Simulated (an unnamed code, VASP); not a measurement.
Two plane-wave programs on GaP

Contents of POSCAR:

```
GaP
1.0
   -0.0136262500      2.7252500000      2.7252500000
    2.7252500000     -0.0136262500      2.7252500000
    2.7116237500      2.7116237500      0.0000000000
Ga P
1 1
Direct
    0.0000000000      0.0000000000      0.0000000000
    0.7500000000      0.7500000000      0.7500000000
```

INCAR.step1

```
SYSTEM = GaP
ALGO     = Normal         ! electronic algorithm
EDIFF    = 1E-4           ! SCF threshold, eV
ENCUT    = 520            ! plane-wave cutoff, eV
GGA      = PE             ! functional
ISMEAR   = 0              ! smearing method
LASPH    = .True.         ! aspherical terms in the spheres
LCHARG   = .False.        ! write CHGCAR
LREAL    = .False.        ! projectors in reciprocal space
LWAVE    = .True.         ! write WAVECAR
NBANDS   = 16             ! bands
NELM     = 60             ! most SCF steps
PREC     = Accurate       ! precision mode
SIGMA    = 0.05           ! smearing width, eV
```

INCAR.step2

```
SYSTEM = GaP
ALGO     = Normal         ! electronic algorithm
EDIFF    = 1E-6           ! SCF threshold, eV
ENCUT    = 520            ! plane-wave cutoff, eV
ISIF     = 2              ! what is computed and relaxed
ISMEAR   = 0              ! smearing method
ISTART   = 1            
LASPH    = .True.         ! aspherical terms in the spheres
LCHARG   = .False.        ! write CHGCAR
LMIXTAU  = .True.       
LREAL    = .False.        ! projectors in reciprocal space
LWAVE    = .False.        ! write WAVECAR
METAGGA  = R2SCAN         ! meta-GGA
NBANDS   = 16             ! bands
NELM     = 60             ! most SCF steps
PREC     = Accurate       ! precision mode
SIGMA    = 0.05           ! smearing width, eV
```

The input KPOINTS:

```
k-points
0
Gamma
  8 8 8
  0 0 0
```

Input for the unnamed code:

```yaml
crystal:
  lattice:
    - [-0.01362625, 2.72525, 2.72525]
    - [2.72525, -0.01362625, 2.72525]
    - [2.71162375, 2.71162375, 0.0]
  atoms:
    - { symbol: Ga, position: [0.0, 0.0, 0.0] }
    - { symbol: P, position: [0.75, 0.75, 0.75] }
basis:
  ecutwfc: 500
kpoints:
  mp_grid: { grid: [8, 8, 8] }
hamiltonian:
  xc: r2scan
scf:
  occupations: { method: gaussian, width: 0.05 }
output:
  forces: true
  stress: true
  eigenvalues: true
```

Change from the starting cell: strain -0.0100 x Voigt [0, 0, 0, 0, 0, 1], atoms carried along.

Alike in both runs: task single point; functional r2SCAN; k mesh 8 × 8 × 8; occupations gaussian, width 0.05 eV; no spin polarisation.

|  | VASP | unnamed code |
| --- | --- | --- |
| version | VASP 6.6.1 | unnamed code |
| potentials or method | VASP PAW PBE potentials, release 64 (Ga_d, P) | scalar-relativistic, plane waves, PAW |
| plane-wave cutoff (eV) | 520 | 500 |
| valence electrons in the cell | 18 | 18 |

The unnamed code gave:

- gap on the k mesh at the Fermi level (eV): 1.87
- least direct gap on the mesh (eV): 2.34
- pressure (GPa): 0.1
- traceless stress, the component that is largest in VASP (GPa): 0.94
- rms of the force components (eV/Å): 0.043

Problem. Which values does VASP return?

Solution. gap on the k mesh at the Fermi level (eV): 1.87; least direct gap on the mesh (eV): 2.32; pressure (GPa): 0.0; traceless stress, the component that is largest in VASP (GPa): 0.95; rms of the force components (eV/Å): 0.042.

VASP's potentials were made for PBE, not for r2SCAN. Atom by atom the forces differ by 0.001 eV/Å (rms over components). With one functional, cell and mesh, what is left measures potentials, basis and numerics.

Time and hardware:

- unnamed code: 11 s of wall time on 1 thread of an Arm Neoverse V2, started by `dft run input.yaml --threads 1 --pin off --max-ram 2560MiB --backend cpu --events-out ev --progress --plain --runs-dir out`.

Each time is that of a single run on a host shared with other jobs, which can slow it. A time includes anything else that the run computed. The unnamed code was a development build. These times show the scale of the cost.
